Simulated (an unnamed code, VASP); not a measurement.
Al2BN3 in VASP and in the unnamed code

INCAR

```
ALGO = Normal
EDIFF = 1E-6
EDIFFG = -0.04
ENCUT = 600
GGA = PE
IBRION = 2
ISIF = 3
ISMEAR = 0
LASPH = True
LCHARG = False
LREAL = False
LWAVE = False
NELM = 100
NSW = 90
PREC = Accurate
SIGMA = 0.1
```

Contents of KPOINTS:

```
k-points
0
Gamma
  6 6 1
```

POSCAR

```
Al2BN3
1.0
    2.6325030900      0.0000000000      0.0000000000
   -1.3162515500      2.2798145500      0.0000000000
    0.0000000000      0.0000000000     23.2644528600
Al B N
4 2 6
Direct
    0.6666666700      0.3333333300      0.0833333300
    0.6666666700      0.3333333300      0.4166666700
    0.3333333300      0.6666666700      0.9166666700
    0.3333333300      0.6666666700      0.5833333300
    0.6666666700      0.3333333300      0.7500000000
    0.3333333300      0.6666666700      0.2500000000
    0.0000000000      0.0000000000      0.0833333300
    0.0000000000      0.0000000000      0.4166666700
    0.0000000000      0.0000000000      0.7500000000
    0.0000000000      0.0000000000      0.9166666700
    0.0000000000      0.0000000000      0.2500000000
    0.0000000000      0.0000000000      0.5833333300
```

Input for the unnamed code:

```yaml
crystal:
  lattice:
    - [2.63250309, 0.0, 0.0]
    - [-1.31625155, 2.27981455, 0.0]
    - [0.0, 0.0, 23.26445286]
  atoms:
    - { symbol: Al, position: [0.66666667, 0.33333333, 0.08333333] }
    - { symbol: Al, position: [0.66666667, 0.33333333, 0.41666667] }
    - { symbol: Al, position: [0.33333333, 0.66666667, 0.91666667] }
    - { symbol: Al, position: [0.33333333, 0.66666667, 0.58333333] }
    - { symbol: B, position: [0.66666667, 0.33333333, 0.75] }
    - { symbol: B, position: [0.33333333, 0.66666667, 0.25] }
    - { symbol: "N", position: [0.0, 0.0, 0.08333333] }
    - { symbol: "N", position: [0.0, 0.0, 0.41666667] }
    - { symbol: "N", position: [0.0, 0.0, 0.75] }
    - { symbol: "N", position: [0.0, 0.0, 0.91666667] }
    - { symbol: "N", position: [0.0, 0.0, 0.25] }
    - { symbol: "N", position: [0.0, 0.0, 0.58333333] }
basis:
  ecutwfc: 420
kpoints:
  mp_grid: { grid: [6, 6, 1] }
hamiltonian:
  xc: pbe
scf:
  occupations: { method: gaussian, width: 0.1 }
  lower_state_search: "off"
output:
  forces: true
  stress: true
  eigenvalues: true
relax:
  adjacent_minimum: "off"
  f_tol: 0.04
  max_steps: 70
  cell: { stress_tol: 0.4 }
```

Alike in both runs: task relaxation of cell and atoms; functional PBE; k mesh 6 × 6 × 1; occupations gaussian, width 0.1 eV; no spin polarisation.

|  | VASP | unnamed code |
| --- | --- | --- |
| version | VASP 6.6.1 | unnamed code |
| potentials or method | VASP PAW PBE potentials, release 64 (Al, B, N), cutoff 600 eV | scalar-relativistic, plane waves, PAW |
| valence electrons in the cell | 48 | 48 |

VASP gave:

- gap on the k mesh at the Fermi level, each at its own relaxed structure (eV): 2.20
- relaxed volume (Å³/atom): 16.51
- relaxed cell length with the largest relative difference (Å): 25.975

Task: What did the unnamed code give for the same quantities?

Result: gap on the k mesh at the Fermi level, each at its own relaxed structure (eV): 2.19; relaxed volume (Å³/atom): 16.52; relaxed cell length with the largest relative difference (Å): 25.956.

The k mesh is coarse, so the values compare programs but aren't converged. Noted on VASP's run: the volume moved by over 15 %.

Time and hardware:

- unnamed code: 24 s of wall time on 1 thread of an Intel Xeon 6975P-C (Granite Rapids), started by `dft run input.yaml --threads 1 --pin off --max-ram 2560MiB --backend cpu --events-out ev --progress --plain --runs-dir out`.

Each time is that of a single run on a shared host, so it is rough. The unnamed code's time covers its whole relaxation, of 13 steps. The unnamed code was a development build.
